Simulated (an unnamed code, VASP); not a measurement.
## One calculation of MnS, two programs

INCAR

```
SYSTEM = MnS
  ALGO = Normal
  EDIFF = 1E-6
  ENCUT = 500
  GGA = PE
  GGA_COMPAT = .FALSE.
  ISIF = 2
  ISMEAR = 0
  ISPIN = 2
  LASPH = .TRUE.
  LCHARG = .TRUE.
  LELF = .TRUE.
  LMAXMIX = 4
  LORBIT = 11
  LREAL = .FALSE.
  LVHAR = .TRUE.
  LWAVE = .FALSE.
  MAGMOM = 5 5 0 0
  NBANDS = 31
  NELM = 200
  PREC = Accurate
  SIGMA = 0.05
```

KPOINTS

```
k-points
0
G
  8 8 6
  0 0 0
```

File POSCAR:

```
MnS
1.0
    0.0000000000      2.8223248431     -2.8223248431
    0.0000000000      2.8223248431      2.8223248431
    5.6446496862      0.0000000000      0.0000000000
Mn S
2 2
Direct
    0.0000000000      0.0000000000      0.0000000000
    0.5000000000      0.5000000000      0.5000000000
    0.0000000000      0.5000000000      0.2500000000
    0.5000000000      1.0000000000      0.7500000000
```

Input for the unnamed code:

```yaml
crystal:
  lattice:
    - [0.0, 2.8223248431, -2.8223248431]
    - [0.0, 2.8223248431, 2.8223248431]
    - [5.6446496862, 0.0, 0.0]
  atoms:
    - { symbol: Mn, position: [0.0, 0.0, 0.0], spin: 5.0 }
    - { symbol: S, position: [0.0, 0.5, 0.25] }
    - { symbol: Mn, position: [0.5, 0.5, 0.5], spin: 5.0 }
    - { symbol: S, position: [0.5, 1.0, 0.75] }
basis:
  ecutwfc: 420
  ecutrho_ratio: 4
kpoints:
  mp_grid: { grid: [8, 8, 6] }
hamiltonian:
  xc: pbe
scf:
  occupations: { method: gaussian, width: 0.05 }
  lower_state_search: "off"
output:
  forces: true
  stress: true
  eigenvalues: true
  populations: true
magnetization:
  spin_polarized: true
```

Alike in both runs: task single point; functional PBE; k mesh 8 × 8 × 6; occupations gaussian, width 0.05 eV; collinear spin.

```csv
,VASP,unnamed code
version,VASP 6.6.1,unnamed code
potentials or method,"VASP PAW PBE potentials, release 64 (Mn_pv, S)","scalar-relativistic, plane waves, PAW"
plane-wave cutoff (eV),500,420
valence electrons in the cell,38,42
```

The unnamed code gave:

| Property | Result |
| --- | --- |
| gap on the k mesh at the Fermi level (eV) | none |
| pressure (GPa) | 0.1 |
| net moment per atom (μB) | 2.49 |
| size of the moment on the site where the two differ most (μB) | 4.22 |

Question: What did VASP give for the same quantities?

Answer: gap on the k mesh at the Fermi level (eV): none; pressure (GPa): 0.1; net moment per atom (μB): 2.49; size of the moment on the site where the two differ most (μB): 4.37.

Site moments also hang on the region over which each program counts them. A gap of «none» marks a metal or a gap that the smearing closes. VASP's potentials hold 38 valence electrons a cell and the unnamed code's 42, so a difference there can come from the potentials and not from the codes.

Time and hardware:

|  | unnamed code | VASP |
| --- | --- | --- |
| wall time | 65 s | not given |
| run on | 2 threads | 1 core |
| processor | AMD EPYC (Zen 3) | virtual AMD Turin |
| launch command | `dft run input.yaml --threads 2 --pin off --max-ram 5120MiB --backend cpu --events-out ev --progress --plain --runs-dir out` | `mpirun -np 1 vasp_std > vasp.out` |

Each run was timed once on a shared host, so it is rough. A time includes anything else that the run computed. The unnamed code was a development build.
